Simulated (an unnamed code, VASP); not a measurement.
## Two plane-wave programs on As

```
As
1.0
     1.88080    1.08588    3.51406
    -1.88080    1.08588    3.51406
     0.00000   -2.17176    3.51406
As
2
Direct
  0.77400 0.77400 0.77400
  0.22600 0.22600 0.22600
```

Alike in both runs: task single point; functional PBEsol; k mesh 6 × 6 × 6; occupations gaussian, width 0.1 eV; no spin polarisation.

|  | VASP | unnamed code |
| --- | --- | --- |
| version | VASP 6.6.1 | unnamed code |
| potentials or method | VASP PAW PBE potentials, release 64 (As) | scalar-relativistic, plane waves, PAW |
| plane-wave cutoff (eV) | 520 | 420 |
| valence electrons in the cell | 10 | 30 |

|  | VASP | unnamed code | unnamed code less VASP |
| --- | --- | --- | --- |
| gap on the k mesh at the Fermi level (eV) | none | none | - |
| pressure (GPa) | 0.6 | 0.2 | -0.42 |
| traceless stress, the component that is largest in VASP (GPa) | -1.00 | -0.88 | +0.115 |
| rms of the force components (eV/Å) | 0.193 | 0.154 | -0.0391 |

VASP's potentials were made for PBE, not for PBEsol. Atom by atom the forces differ by 0.039 eV/Å (rms over components). A gap of «none» marks a metal or a gap that the smearing closes. VASP's potentials hold 10 valence electrons a cell and the unnamed code's 30, so a difference there can come from the potentials and not from the codes.

How long it took:

|  | VASP | unnamed code |
| --- | --- | --- |
| wall time | not given | 4.8 s |
| run on | 1 core | 1 thread |
| processor | AMD EPYC 9R45 (Zen 5) | Intel Xeon at 2.5 GHz (Skylake/Cascade Lake) |
| launch command | `mpirun -np 1 vasp_std > vasp.out` | `dft run input.yaml --threads 1 --pin off --max-ram 2560MiB --backend cpu --events-out ev --progress --plain --runs-dir out` |

Each time is that of a single run on a host shared with other jobs, which can slow it. A time includes anything else that the run computed. The unnamed code was a development build. These times show the scale of the cost.
